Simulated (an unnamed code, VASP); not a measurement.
One calculation of FeO, two programs

Contents of INCAR:

```
  PREC = Accurate
  ENCUT = 1340
  EDIFF = 1E-6
  ISMEAR = 0
  SIGMA = 0.05
  LREAL = False
  LASPH = True
  NELM = 120
  ALGO = Normal
  ISIF = 2
  LWAVE = False
  LCHARG = False
  GGA = PE
  NBANDS = 18
  GGA_COMPAT = False
```

Contents of KPOINTS:

```
regular mesh
0
Gamma
  14 14 14
```

POSCAR

```
FeO
1.0
    0.0000000000      2.0314690713      2.0314690713
    2.0314690713      0.0000000000      2.0314690713
    2.0314690713      2.0314690713      0.0000000000
Fe O
1 1
Direct
    0.0000000000      0.0000000000      0.0000000000
    0.5000000000      0.5000000000      0.5000000000
```

Input for the unnamed code:

```yaml
crystal:
  lattice:
    - [0.0, 2.0314690713, 2.0314690713]
    - [2.0314690713, 0.0, 2.0314690713]
    - [2.0314690713, 2.0314690713, 0.0]
  atoms:
    - { symbol: Fe, position: [0.0, 0.0, 0.0] }
    - { symbol: O, position: [0.5, 0.5, 0.5] }
basis:
  ecutwfc: 420
  ecutrho_ratio: 4
kpoints:
  mp_grid: { grid: [14, 14, 14] }
hamiltonian:
  xc: pbe
scf:
  occupations: { method: gaussian, width: 0.05 }
output:
  forces: true
  stress: true
  eigenvalues: true
```

Alike in both runs: task single point; functional PBE; k mesh 14 × 14 × 14; occupations gaussian, width 0.05 eV; no spin polarisation.

|  | VASP | unnamed code |
| --- | --- | --- |
| version | VASP 6.6.1 | unnamed code |
| potentials or method | VASP PAW PBE potentials, release 64 (Fe_sv, O_h) | scalar-relativistic, plane waves, PAW |
| plane-wave cutoff (eV) | 1340 | 420 |
| valence electrons in the cell | 22 | 22 |

The unnamed code gave:

```
gap on the k mesh at the Fermi level (eV) : none
pressure (GPa)                            : 5.1
```

Estimate VASP's values.

gap on the k mesh at the Fermi level (eV): none; pressure (GPa): 4.4.

A gap of «none» marks a metal or a gap that the smearing closes. The functional is the same, so the differences come from potentials, cutoffs and numerics.

Run times:

- unnamed code: 3.1 s of wall time on 1 thread of an AMD EPYC (Zen 3), started by `dft run input.yaml --threads 1 --pin off --max-ram 2560MiB --backend cpu --events-out ev --progress --plain --runs-dir out`.

Each time is that of a single run on a shared host, so it is rough. A time includes anything else that the run computed. The unnamed code was a development build. These times show the scale of the cost.
